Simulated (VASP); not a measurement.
# GaAs (R3m) in VASP: relaxation of the atoms with HSE06

Aim: the relaxation of the atoms of GaAs with HSE06.

All numbers are computed with VASP 6.6.1; they aren't measurements. Logs are shortened: lines on timing, memory, paths and dates and some standing lists are left out, and cuts for length are marked.

**1. The cell of the first run**

It takes space group R3m (No. 160, trigonal). Conventional cell: a = 3.998 Å, b = 3.998 Å, c = 9.793 Å, α = 90.00°, β = 90.00°, γ = 120.00°. Within 3.2 Å of Ga (site symmetry 3m) lie 4 As at 2.43 to 2.50 Å. Within 3.2 Å of As (site symmetry 3m) lie 4 Ga at 2.43 to 2.50 Å.

**2. Relaxation of the atoms, HSE06**

POSCAR reads:

```
GaAs
1.0
    0.0000000000      2.8270000000      2.8270000000
    2.8270000000      0.0000000000      2.8270000000
    2.8270000000      2.8270000000      0.0000000000
Ga As
1 1
Direct
    0.0000000000      0.0000000000      0.0000000000
    0.2550000000      0.2550000000      0.2550000000
```

INCAR.step1 reads:

```
PREC = Accurate
ENCUT = 450
EDIFF = 1E-5
ISMEAR = -1
SIGMA = 0.1
LREAL = False
LASPH = True
NELM = 120
ALGO = Normal
LWAVE = True
LCHARG = False
GGA = PE
NBANDS = 16
GGA_COMPAT = False
IBRION = 2
EDIFFG = -0.01
NELMIN = 4
NSW = 100
```

INCAR.step2 reads:

```
PREC = Accurate
ENCUT = 450
EDIFF = 1E-7
ISMEAR = -1
SIGMA = 0.1
LREAL = False
LASPH = True
NELM = 120
ALGO = Normal
ISIF = 2
LWAVE = False
LCHARG = False
GGA = PE
LHFCALC = True
HFSCREEN = 0.2079
PRECFOCK = Normal
IBRION = 2
NSW = 28
EDIFFG = -0.005
ISTART = 1
GGA_COMPAT = False
NELMIN = 4
```

KPOINTS reads:

```
Automatic mesh
0
Gamma
  2 2 2
```

Potentials or basis: VASP PAW PBE potentials, release 64 (Ga_d, As).

Started as:

```bash
> cat potpaw_PBE.64/Ga_d/POTCAR potpaw_PBE.64/As/POTCAR > POTCAR
> cp INCAR.step1 INCAR
> mpirun -np 1 vasp_std > vasp.out
> cp INCAR.step2 INCAR
> mpirun -np 1 vasp_std > vasp.out
```

OUTCAR:

```text
PREC = Accurate
   ENCUT = 450
   EDIFF = 1E-7
   ISMEAR = -1
   LREAL = False
   LASPH = True
   NELM = 120
   ISIF = 2
   GGA = PE
   LHFCALC = True
   HFSCREEN = 0.2079
   PRECFOCK = Normal
   IBRION = 2
   NSW = 28
   EDIFFG = -0.005
   ISTART = 1
   NELMIN = 4

 ion  position               nearest neighbor table
   1  0.000  0.000  0.000-   2 2.43   2 2.43   2 2.43   2 2.50
   2  0.255  0.255  0.255-   1 2.43   1 2.43   1 2.43   1 2.50

  LATTYP: Found a face centered cubic cell.
 ALAT       =     5.6540000000

  Lattice vectors:

 A1 = (   0.0000000000,   2.8270000000,   2.8270000000)
 A2 = (   2.8270000000,   0.0000000000,   2.8270000000)
 A3 = (   2.8270000000,   2.8270000000,   0.0000000000)

Analysis of symmetry for initial positions (statically):
=====================================================================
 Subroutine PRICEL returns:
 Original cell was already a primitive cell.

 Routine SETGRP: Setting up the symmetry group for a
 face centered cubic supercell.

 Subroutine GETGRP returns: Found  6 space group operations
 (whereof  6 operations were pure point group operations)
 out of a pool of 48 trial point group operations.

The static configuration has the point symmetry C_3v.

Analysis of symmetry for dynamics (positions and initial velocities):
=====================================================================
 Subroutine PRICEL returns:
 Original cell was already a primitive cell.

 Routine SETGRP: Setting up the symmetry group for a
 face centered cubic supercell.

 Subroutine GETGRP returns: Found  6 space group operations
 (whereof  6 operations were pure point group operations)
 out of a pool of 48 trial point group operations.

The dynamic configuration has the point symmetry C_3v.

 Subroutine INISYM returns: Found  6 space group operations
 (whereof  6 operations are pure point group operations),
 and found     1 'primitive' translations

----------------------------------------------------------------------------------------

                                     Primitive cell

  volume of cell :      45.1864

  direct lattice vectors                    reciprocal lattice vectors
     0.000000000  2.827000000  2.827000000    -0.176865936  0.176865936  0.176865936
     2.827000000  0.000000000  2.827000000     0.176865936 -0.176865936  0.176865936
     2.827000000  2.827000000  0.000000000     0.176865936  0.176865936 -0.176865936

  length of vectors
     3.997981741  3.997981741  3.997981741     0.306340787  0.306340787  0.306340787

  position of ions in fractional coordinates (direct lattice)
     0.000000000  0.000000000  0.000000000
     0.255000000  0.255000000  0.255000000

  ion indices of the primitive-cell ions
   primitive index   ion index
                 1           1
                 2           2

----------------------------------------------------------------------------------------

 KPOINTS: Automatic mesh

Automatic generation of k-mesh.
 Grid dimensions read from file:
 generate k-points for:    2    2    2

 Generating k-lattice:

  Cartesian coordinates                     Fractional coordinates (reciprocal lattice)
    -0.088432968  0.088432968  0.088432968     0.500000000  0.000000000  0.000000000
     0.088432968 -0.088432968  0.088432968     0.000000000  0.500000000  0.000000000
     0.088432968  0.088432968 -0.088432968     0.000000000  0.000000000  0.500000000

  Length of vectors
     0.153170393  0.153170393  0.153170393

  Shift w.r.t. Gamma in fractional coordinates (k-lattice)
     0.000000000  0.000000000  0.000000000

 Subroutine IBZKPT returns following result:
 ===========================================

 Found      4 irreducible k-points:

 Following reciprocal coordinates:
            Coordinates               Weight
  0.000000  0.000000  0.000000      1.000000
  0.500000  0.000000  0.000000      3.000000
  0.500000  0.500000  0.500000      1.000000
  0.500000  0.500000  0.000000      3.000000
   k-points           NKPTS =      4   k-points in BZ     NKDIM =      8   number of bands    NBANDS=     13
   number of dos      NEDOS =    301   number of ions     NIONS =      2
   total plane-waves  NPLWV =  21952
   dimension x,y,z NGX =    28 NGY =   28 NGZ =   28
   dimension x,y,z NGXF=    56 NGYF=   56 NGZF=   56
   ions per type =               1   1
   NGX,Y,Z   is equivalent  to a cutoff of  11.64, 11.64, 11.64 a.u.
   NGXF,Y,Z  is equivalent  to a cutoff of  23.29, 23.29, 23.29 a.u.
 SYSTEM =  unknown system
   PREC   = accura    normal or accurate (medium, high low for compatibility)
   ISTART =      1    job   : 0-new  1-cont  2-samecut
   ICHARG =      0    charge: 1-file 2-atom 10-const
   ISPIN  =      1    spin polarized calculation?
   LNONCOLLINEAR =      F non collinear calculations
   LSORBIT =      F    spin-orbit coupling
   LASPH  =      T    aspherical Exc in radial PAW
   ENCUT  =  450.0 eV  33.07 Ry    5.75 a.u.   6.92  6.92  6.92*2*pi/ulx,y,z
   NELM   =    120;   NELMIN=  4; NELMDL=  0     # of ELM steps
   EDIFF  = 0.1E-06   stopping-criterion for ELM
   LREAL  =      F    real-space projection
   EDIFFG = -.5E-02   stopping-criterion for IOM
   NSW    =     28    number of steps for IOM
   IBRION =      2    ionic relax: 0-MD 1-quasi-New 2-CG
   NFREE  =      1    steps in history (QN), initial steepest desc. (CG)
   ISIF   =      2    stress and relaxation
   ISYM   =      3    0-nonsym 1-usesym 2-fastsym
   POTIM  = 0.5000    time-step for ionic-motion
   TEBEG  =    0.0;   TEEND  =   0.0 temperature during run
   PSTRESS=    0.0 pullay stress
   NELECT =      18.0000    total number of electrons
   NUPDOWN=      -1.0000    fix difference up-down
   EMIN   =  10.00;   EMAX   =-10.00  energy-range for DOS
   EFERMI =   0.00;   METHOD = LEGACY
   ISMEAR =    -1;   SIGMA  =   0.10  broadening in eV -4-tet -1-fermi 0-gaus
   EFERMI_NEDOS =   21; number of points for ismear=-14 and -15
   IALGO  =     38    algorithm
   IMIX   =      1    mixing-type and parameters
     AMIX     =   0.40;   BMIX     =  1.00
     AMIX_MAG =   1.60;   BMIX_MAG =  1.00
  volume/ion in A,a.u.               =      22.59       152.47
  Fermi-wavevector in a.u.,A,eV,Ry     =   1.204564  2.276296 19.741704  1.450974
  Thomas-Fermi vector in A             =   2.340285
   LORBIT       =      0    0 simple, 1 ext, 2 COOP (PROOUT), +10 PAW based schemes
   GGA     = PE    functional components
   LHFCALC =     T    Hartree Fock is set to
   PRECFOCK=normal    Normal, Fast or Accurate (Low or Medium for compatibility)
   ENCUT4O =  -1.0   cutoff for four orbital integrals eV
   NKREDX  =     1    reduce k-point grid by
   NKREDY  =     1    reduce k-point grid by
   NKREDZ  =     1    reduce k-point grid by
   AEXX    =    0.2500 exact exchange contribution
   HFSCREEN=    0.2079 screening length (either q_TF or 0.3 A-1)
   HFSCREENC=   0.2079 screening length for correlation (either q_TF or 0.3 A-1)
   ENCUTFOCK=  -1.0 apply spherical cutoff to Coloumb kernel
   IVDW    =     0    specifies the selected vdW correction
   LEPSILON=     F    determine dielectric tensor
   LRPA    =     F    only Hartree local field effects (RPA)
 conjugate gradient relaxation of ions
 non-spin polarized calculation
  energy-cutoff  :      450.00
  volume of cell :       45.19
 maximum number of plane-waves:       982
 NGX is ok and might be reduce to    28
  NGX = 24; NGY = 24; NGZ = 24

--------------------------------------- Ionic step        1  -------------------------------------------

 number of electron      17.9999986 magnetization

 Free energy of the ion-electron system (eV)
  ---------------------------------------------------
  ext. energy  EPLUGINS =         0.00000000
  ---------------------------------------------------
  free energy    TOTEN  =        -7.67417740 eV

  energy without entropy =       -7.67401153  energy(sigma->0) =       -7.67409447

------------------------ aborting loop because EDIFF is reached ----------------------------------------

  FORCE on cell =-STRESS in cart. coord.  units (eV):
  Direction    XX          YY          ZZ          XY          YZ          ZX
  --------------------------------------------------------------------------------------
  -------------------------------------------------------------------------------------
  Total        1.8243500      1.8243500      1.8243500     -0.1838518     -0.1838518     -0.1838518
  in kB       64.6861537     64.6861537     64.6861537     -6.5188511     -6.5188511     -6.5188511
  external PRESSURE =      64.6861537 kB  Pullay stress =       0.0000000 kB

 VOLUME and BASIS-vectors are now :
 -----------------------------------------------------------------------------
  energy-cutoff  :      450.00
  volume of cell :       45.19
      direct lattice vectors                 reciprocal lattice vectors
     0.000000000  2.827000000  2.827000000    -0.176865936  0.176865936  0.176865936
     2.827000000  0.000000000  2.827000000     0.176865936 -0.176865936  0.176865936
     2.827000000  2.827000000  0.000000000     0.176865936  0.176865936 -0.176865936

 POSITION                                       TOTAL-FORCE (eV/Angst)
 -----------------------------------------------------------------------------------
      0.00000      0.00000      0.00000         0.277120      0.277120      0.277120
      1.44177      1.44177      1.44177        -0.277120     -0.277120     -0.277120
 -----------------------------------------------------------------------------------
    total drift:                                0.000008      0.000006      0.000015

  FREE ENERGIE OF THE ION-ELECTRON SYSTEM (eV)
  ---------------------------------------------------
  free  energy   TOTEN  =        -7.6741774009 eV
[... 17 lines left out ...]
 VOLUME and BASIS-vectors are now :
 -----------------------------------------------------------------------------
  energy-cutoff  :      450.00
  volume of cell :       45.19
      direct lattice vectors                 reciprocal lattice vectors
     0.000000000  2.827000000  2.827000000    -0.176865936  0.176865936  0.176865936
     2.827000000  0.000000000  2.827000000     0.176865936 -0.176865936  0.176865936
     2.827000000  2.827000000  0.000000000     0.176865936  0.176865936 -0.176865936

 POSITION                                       TOTAL-FORCE (eV/Angst)
 -----------------------------------------------------------------------------------
      0.01337      0.01337      0.01337         0.016498      0.016498      0.016498
      1.42840      1.42840      1.42840        -0.016498     -0.016498     -0.016498
 -----------------------------------------------------------------------------------
    total drift:                               -0.000093     -0.000004     -0.000055

  FREE ENERGIE OF THE ION-ELECTRON SYSTEM (eV)
  ---------------------------------------------------
  free  energy   TOTEN  =        -7.6862894958 eV

  energy  without entropy=       -7.6861780424  energy(sigma->0) =       -7.68623377

--------------------------------------- Ionic step        3  -------------------------------------------

 number of electron      17.9999996 magnetization

 Free energy of the ion-electron system (eV)
  ---------------------------------------------------
  ext. energy  EPLUGINS =         0.00000000
  ---------------------------------------------------
  free energy    TOTEN  =        -7.68632735 eV

  energy without entropy =       -7.68621603  energy(sigma->0) =       -7.68627169

 E-fermi :   4.5560     XC(G=0):  -7.7917

 val. band max:        3.5997808673   @ k =   0.0000   0.0000   0.0000
 cond. band min:       5.4361596682   @ k =   0.0000   0.0000   0.0000
 fundamental gap:      1.8363788009
 Fermi energy:         4.5559702249

 k-point     1 :       0.0000    0.0000    0.0000
  band No.  band energies     occupation
      1     -13.8999      2.00000
      2     -13.8997      2.00000
      3     -13.8997      2.00000
      4     -13.8194      2.00000
      5     -13.8194      2.00000
      6     -10.0979      2.00000
      7       3.5997      1.99986
      8       3.5998      1.99986
      9       3.5998      1.99986
     10       5.4362      0.00030
     11       8.2533      0.00000
     12       8.2533      0.00000
     13       8.2534      0.00000

 k-point     2 :       0.5000    0.0000    0.0000
  band No.  band energies     occupation
      1     -13.9439      2.00000
      2     -13.8818      2.00000
      3     -13.8817      2.00000
      4     -13.8164      2.00000
      5     -13.8163      2.00000
      6      -8.1622      2.00000
      7      -3.4347      2.00000
      8       2.3831      2.00000
      9       2.3831      2.00000
     10       5.6738      0.00003
     11       9.1733      0.00000
     12       9.1735      0.00000
     13      12.4426      0.00000
[... 43 lines left out ...]
 VOLUME and BASIS-vectors are now :
 -----------------------------------------------------------------------------
  energy-cutoff  :      450.00
  volume of cell :       45.19
      direct lattice vectors                 reciprocal lattice vectors
     0.000000000  2.827000000  2.827000000    -0.176865936  0.176865936  0.176865936
     2.827000000  0.000000000  2.827000000     0.176865936 -0.176865936  0.176865936
     2.827000000  2.827000000  0.000000000     0.176865936  0.176865936 -0.176865936

 POSITION                                       TOTAL-FORCE (eV/Angst)
 -----------------------------------------------------------------------------------
      0.01414      0.01414      0.01414         0.000144      0.000144      0.000144
      1.42763      1.42763      1.42763        -0.000144     -0.000144     -0.000144
 -----------------------------------------------------------------------------------
    total drift:                               -0.000468     -0.000502     -0.000450

  FREE ENERGIE OF THE ION-ELECTRON SYSTEM (eV)
  ---------------------------------------------------
  free  energy   TOTEN  =        -7.6863273534 eV

  energy  without entropy=       -7.6862160342  energy(sigma->0) =       -7.68627169

 reached required accuracy - stopping structural energy minimisation
```

Wall time 3 min (1 thread of Intel Xeon 8481C, shared host); peak memory 0.27 GiB.

Results:

| Quantity | Value |
| --- | --- |
| Free energy | -7.6863 eV |
| Energy gained by relaxing | 6.1 meV/atom |
| Ionic steps | 3 |
| Pressure after relaxing | 6.4 GPa |
| Band gap on the k mesh | 1.84 eV |

Step by step:
```tsv
step	energy change (eV)	largest force (eV/Å)	pressure (GPa)
1	0.0000	0.4800	6.47
2	-0.0121	0.0286	6.39
3	-0.0121	0.0002	6.39
```

Final structure:
```xyz
2
Lattice="0.0000 2.8270 2.8270 2.8270 0.0000 2.8270 2.8270 2.8270 0.0000" Properties=species:S:1:pos:R:3 pbc="T T T"
Ga    0.0141    0.0141    0.0141
As    1.4276    1.4276    1.4276
```

Caveat: the k points lie up to 0.96 Å⁻¹ apart, too coarse for converged energies, forces and pressures; the PAW data sets were made with another functional, which shifts forces and pressure a little. A k mesh can miss the band edges.
